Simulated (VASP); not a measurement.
Input of a VASP 6.6.1 run:

INCAR

```
ALGO = Normal ; EDIFF = 1E-6
ENCUT = 500 ; GGA = PE
GGA_COMPAT = False ; ISIF = 2
ISMEAR = 0 ; LASPH = True
LCHARG = False ; LREAL = False
LWAVE = False ; NBANDS = 30
NELM = 120 ; PREC = Accurate
SIGMA = 0.02
```

Contents of KPOINTS:

```
k-points
0
Gamma
  8 8 8
```

File POSCAR:

```
CsPbCl3
1.0
    5.6050000000      0.0000000000      0.0000000000
    0.0000000000      5.6050000000      0.0000000000
    0.0000000000      0.0000000000      5.6050000000
Cs Pb Cl
1 1 3
Direct
    0.0000000000      0.0000000000      0.0000000000
    0.5000000000      0.5000000000      0.5000000000
    0.5000000000      0.5000000000      0.0000000000
    0.0000000000      0.5000000000      0.5000000000
    0.5000000000      0.0000000000      0.5000000000
```

Potentials or basis: VASP PAW PBE potentials, release 64 (Cs_sv, Pb_d, Cl).

Command:

```bash
$ cat potpaw_PBE.64/Cs_sv/POTCAR potpaw_PBE.64/Pb_d/POTCAR potpaw_PBE.64/Cl/POTCAR > POTCAR
$ mpirun -np 1 vasp_std > vasp.out
```

(1) Estimate the band gap on the k mesh.

(2) What does it give for the pressure?

## Answers

(1) 1.94 eV.

(2) 1.7 GPa.

Caveat: spin-orbit coupling is left out, which moves the levels of the heavy elements.

The PBE single point behind this (5 atoms in its input) needed 2.6 min of wall time on one MPI rank of Intel Xeon 8481C. The host was shared with other jobs.
